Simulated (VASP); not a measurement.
## Si2Mo: single point with PBEsol

The system is Si2Mo.

```
Si Mo
1.0
    -1.61060    1.61060    3.95653
     1.61060   -1.61060    3.95653
     1.61060    1.61060   -3.95653
Si Mo
2 1
Direct
  0.33300 0.33300 0.00000
  0.66700 0.66700 0.00000
  0.00000 0.00000 0.00000
```

* Program: VASP 6.6.1
* Task: single point
* Functional: PBEsol
* Potentials or basis: VASP PAW PBE potentials, release 64 (Si, Mo_sv)
* Cutoff: 520 eV
* k mesh: 16 × 16 × 16
* Occupations: fermi-dirac, width 0.08 eV
* Spin: no spin polarisation
* Dipole correction: no
* Further INCAR settings: ALGO = Normal; EDIFF = 1e-07; NBANDS = 18

```yaml
Pressure: -6.4 GPa
Largest_force: 0.351 eV/Å
Band_gap_on_the_k_mesh: zero (bands 11 and 12 overlap by 1.02 eV)
```

Forces on the atoms (eV/Å):
```
Si   0.000  0.000  0.351
Si   0.000  0.000 -0.351
Mo   0.000  0.000  0.000
```

Stress tensor (GPa, compression positive):
```
-5.80  0.00  0.00
 0.00 -5.80  0.00
 0.00  0.00 -7.53
```

Levels at points of the mesh, in eV from the Fermi level:
```csv
k point,band 9,band 10,band 11,band 12,band 13,band 14
"(0.00, 0.00, 0.00)",-2.59,-2.59,0.42,2.97,3.16,3.59
"(0.50, 0.00, 0.00)",-2.55,-2.44,-0.49,2.19,3.00,3.89
"(0.50, 0.50, 0.00)",-4.42,-2.98,-1.13,2.25,2.63,2.95
"(0.50, 0.50, 0.50)",-0.56,-0.56,-0.51,-0.51,0.55,4.55
```

It took 3.2 min on 1 thread of AMD EPYC 9R45 96-Core Processor (Zen 5), with other jobs on the host, peak memory 0.36 GiB.

Caveat: the cell stands under tension; the PAW data sets were made with another functional, which shifts forces and pressure a little.
